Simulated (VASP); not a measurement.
# InP: single point with PBE

Crystal: InP.

```
In P
1.0
    -5.86100   -5.86100    0.00000
    -5.86100    0.00000   -5.86100
     0.00000   -5.86100   -5.86100
In P
8 8
Cartesian
  -5.9126 -5.8948 -5.8968
  -3.0103 -3.0014 -5.9177
  -2.9484 -5.8762 -3.0046
  -0.0388 -3.0238 -3.0281
  -5.7483 -3.0277 -2.9978
  -2.8938 -0.0001 -2.9741
  -2.8642 -2.8349 -0.0451
  0.0639 -0.0051 -0.0042
  -1.3719 -1.4401 -1.5339
  -4.3195 -4.4358 -1.5065
  -4.3881 -1.4737 -4.4199
  -7.2898 -4.3994 -4.4470
  -1.5159 -4.4313 -4.5303
  -4.3558 -7.2404 -4.4468
  -4.4453 -4.4855 -7.3812
  -7.3602 -7.3893 -7.4122
```

This cell differs from its parent crystal: dynamics (nvt langevin) at 200 K, volume x 1.0, from the last frame before.

* Program: VASP 6.6.1
* Task: single point
* Functional: PBE
* Potentials or basis: VASP PAW PBE potentials, release 64 (In_d, P)
* Cutoff: 520 eV
* k mesh: 2 × 2 × 2, shifted
* Occupations: fermi-dirac, width 0.02 eV
* Spin: no spin polarisation

| Property | Result |
| --- | --- |
| Pressure | 3.4 GPa |
| Largest force | 1.409 eV/Å |
| Band gap on the k mesh | 1.67 eV |

Forces on the atoms (eV/Å):
```
In  -0.202 -0.370 -0.361
In   0.077  0.517 -0.461
In   0.732  0.075  0.408
In   0.419  0.435 -0.114
In  -0.630  0.407  0.403
In   0.054 -0.054  0.007
In  -0.131 -0.318 -0.043
In  -0.087  0.051 -0.369
P   -0.072 -0.121 -0.107
P    0.098  0.411  0.579
P    0.347 -0.090  0.019
P   -0.377  0.210 -0.021
P    0.259 -0.033  0.409
P   -0.763 -1.171 -0.179
P    0.002  0.265 -0.235
P    0.275 -0.215  0.064
```

Stress tensor (GPa, compression positive):
```
 3.41 -0.25  0.33
-0.25  3.36  0.10
 0.33  0.10  3.48
```

Levels at points of the mesh, in eV from the valence-band top:
```tsv
k point	band 69	band 70	band 71	band 72	band 73	band 74	band 75	band 76
(0.25, 0.25, 0.25)	-0.72	-0.66	-0.05	0.00	1.70	1.79	2.11	2.21
```

Wall time 29 min on 1 thread of Intel Xeon 6975P-C, on a shared host, peak memory 0.75 GiB.

Caveat: spin-orbit coupling is left out, which moves the levels of the heavy elements; forces of over 1 eV/Å act on the atoms, so gaps and moduli don't describe the material at rest. A k mesh can miss the band edges.
